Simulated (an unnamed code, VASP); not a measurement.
## Two plane-wave programs on Hg

```
Hg
1.0
     3.30104    0.00000    0.00000
    -1.65052    2.85879    0.00000
     0.00000    0.00000    5.03201
Hg
2
Direct
  0.66667 0.33333 0.75000
  0.33333 0.66667 0.25000
```

Alike in both runs: task relaxation of cell and atoms; functional PBEsol; k mesh 15 × 15 × 8; occupations gaussian, width 0.1 eV; no spin polarisation.

|  | VASP | unnamed code |
| --- | --- | --- |
| version | VASP 6.6.1 | unnamed code |
| potentials or method | VASP PAW PBE potentials, release 64 (Hg) | scalar-relativistic, plane waves, PAW |
| plane-wave cutoff (eV) | 600 | 420 |
| valence electrons in the cell | 24 | 40 |

VASP gave:

| Item | Value |
| --- | --- |
| gap on the k mesh at the Fermi level, each at its own relaxed structure (eV) | none |
| relaxed volume (Å³/atom) | 24.05 |
| relaxed length of the cell vector where the two differ most in proportion (Å) | 5.057 |

Question: Which values does the unnamed code return?

Answer: gap on the k mesh at the Fermi level, each at its own relaxed structure (eV): none; relaxed volume (Å³/atom): 23.74; relaxed length of the cell vector where the two differ most in proportion (Å): 5.032.

VASP's potentials were made for PBE, not for PBEsol. A gap of «none» marks a metal or a gap that the smearing closes. VASP's potentials hold 24 valence electrons a cell and the unnamed code's 40, so a difference there can come from the potentials and not from the codes.

Spin-orbit coupling is off throughout.

Time and hardware:

- unnamed code: 26 s of wall time on 1 thread (processor not recorded), started by `dft run input.yaml --threads 1 --pin off --max-ram 1331MiB --backend cpu --events-out ev --progress --plain --runs-dir out`.

Each run was timed once on a host shared with other jobs, which can slow it. The unnamed code's time covers its whole relaxation, of 2 steps. The unnamed code was a development build.
